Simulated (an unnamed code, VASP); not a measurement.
Tl in VASP and in the unnamed code

INCAR

```
SYSTEM = Tl
PREC = Accurate
ENCUT = 520
EDIFF = 1E-6
ISMEAR = -1
SIGMA = 0.6
LREAL = .False.
LASPH = .True.
NELM = 100
ALGO = Normal
ISIF = 2
LWAVE = .False.
LCHARG = .False.
NBANDS = 20
```

The input KPOINTS:

```
Automatic mesh
0
Gamma
  11 11 6
  0 0 0
```

Contents of POSCAR:

```
Tl
1.0
    3.4014029632      0.0000000000      0.0000000000
   -1.7007014816      2.9457013746      0.0000000000
    0.0000000000      0.0000000000      5.4430041633
Tl
2
Direct
    0.3333333333      0.6666666667      0.2500000000
    0.6666666667      0.3333333333      0.7500000000
```

Input for the unnamed code:

```yaml
crystal:
  lattice:
    - [3.4014029632, 0.0, 0.0]
    - [-1.7007014816, 2.9457013746, 0.0]
    - [0.0, 0.0, 5.4430041633]
  atoms:
    - { symbol: Tl, position: [0.3333333333, 0.6666666667, 0.25] }
    - { symbol: Tl, position: [0.6666666667, 0.3333333333, 0.75] }
hamiltonian:
  xc: lda
  pseudopotentials:
    kind: paw
    paw:
      Tl: "pseudopotentials/Tl.paw"
basis:
  ecutwfc: 420
  fft_grid_basis: typed
kpoints:
  mp_grid: { grid: [11, 11, 6], shift: [0, 0, 0] }
magnetization:
  spin_polarized: false
scf:
  occupations: { method: fermi_dirac, width: 0.6 }
  lower_state_search: "off"
output:
  stress: true
  write_density: true
  write_potential: true
  elf: true
  volumetric_format: npy
```

Alike in both runs: task single point; functional LDA; k mesh 11 × 11 × 6; occupations fermi-dirac, width 0.6 eV; no spin polarisation.

|  | VASP | unnamed code |
| --- | --- | --- |
| version | VASP 6.6.1 | unnamed code |
| potentials or method | VASP PAW LDA potentials, release 64 (Tl_d) | plane waves (420 eV) with PAW, scalar-relativistic |
| plane-wave cutoff (eV) | 520 | 420 |
| valence electrons in the cell | 26 | 26 |

|  | VASP | unnamed code | unnamed code less VASP |
| --- | --- | --- | --- |
| pressure (GPa) | 1.6 | 1.5 | -0.09 |
| traceless stress, the component that is largest in VASP (GPa) | 0.30 | 0.29 | -0.010 |

The unnamed code warns that its potentials were made for another functional, while VASP's fit it. LDA's correlation is that of Perdew and Zunger in VASP and of Perdew and Wang (1992) in the unnamed code.

Neither program's run includes spin-orbit coupling.

Time and hardware:

|  | VASP | unnamed code |
| --- | --- | --- |
| wall time | not given | 2.2 s |
| run on | 1 core | 2 threads |
| processor | Intel Xeon Platinum 8488C (Sapphire Rapids) | Arm Neoverse V1 |
| launch command | `mpirun -np 1 vasp_std > vasp.out` | `dft run input.yaml --threads 2 --pin off --max-ram 5120MiB --backend cpu --events-out ev --progress --plain --runs-dir out` |

Each run was timed once on a host shared with other jobs, which can slow it. A run may also have computed things that aren't shown. The unnamed code was a development build.
